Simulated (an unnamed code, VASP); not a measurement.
**HfC: VASP beside the unnamed code**

File INCAR:

```
PREC = Accurate
ENCUT = 520
EDIFF = 1E-6
ISMEAR = 0
SIGMA = 0.15
LREAL = F
LASPH = T
NELM = 100
ALGO = Normal
ISIF = 2
LWAVE = F
LCHARG = F
GGA = PE
NBANDS = 14
```

Contents of KPOINTS:

```
regular mesh
0
Gamma
  18 18 18
```

POSCAR

```
HfC
1.0
    0.0000000000      2.3250000000      2.3250000000
    2.3250000000      0.0000000000      2.3250000000
    2.3250000000      2.3250000000      0.0000000000
Hf C
1 1
Direct
    0.5000000000      0.5000000000      0.5000000000
   -0.0967741935     -0.0967741935      0.0283445050
```

Input for the unnamed code:

```yaml
crystal:
  lattice:
    - [0.0, 2.325, 2.325]
    - [2.325, 0.0, 2.325]
    - [2.325, 2.325, 0.0]
  atoms:
    - { symbol: Hf, position: [0.5, 0.5, 0.5] }
    - { symbol: C, position: [-0.0967741935, -0.0967741935, 0.028344505] }
basis:
  ecutwfc: 420
kpoints:
  mp_grid: { grid: [18, 18, 18] }
hamiltonian:
  xc: pbe
scf:
  occupations: { method: gaussian, width: 0.15 }
output:
  forces: true
  stress: true
  eigenvalues: true
```

Alike in both runs: task single point; functional PBE; k mesh 18 × 18 × 18; occupations gaussian, width 0.15 eV; no spin polarisation.

|  | VASP | unnamed code |
| --- | --- | --- |
| version | VASP 6.6.1 | unnamed code |
| potentials or method | VASP PAW PBE potentials, release 64 (Hf_pv, C) | scalar-relativistic, plane waves, PAW |
| plane-wave cutoff (eV) | 520 | 420 |
| valence electrons in the cell | 14 | 30 |

```csv
,VASP,unnamed code,unnamed code less VASP
gap on the k mesh at the Fermi level (eV),0.51,0.49,-0.021
least direct gap on the mesh (eV),0.93,0.91,-0.019
pressure (GPa),24.5,24.6,+0.08
"traceless stress, the component that is largest in VASP (GPa)",40.78,39.94,-0.839
rms of the force components (eV/Å),3.719,3.662,-0.0573
```

Atom by atom the forces differ by 0.059 eV/Å (rms over components). VASP's potentials hold 14 valence electrons a cell and the unnamed code's 30, so a difference there can come from the potentials and not from the codes.

Spin-orbit coupling is off throughout.

Cost of the runs:

|  | VASP | unnamed code |
| --- | --- | --- |
| wall time | not given | 77 s |
| run on | 1 core | 1 thread |
| processor | AMD EPYC 9R45 (Zen 5) | Arm Neoverse V1 |
| launch command | `mpirun -np 1 vasp_std > vasp.out` | `dft run input.yaml --threads 1 --pin off --max-ram 2560MiB --backend cpu --events-out ev --progress --plain --runs-dir out` |

Each run was timed once on a shared host, so it is rough. A run may also have computed things that aren't shown. The unnamed code was a development build.
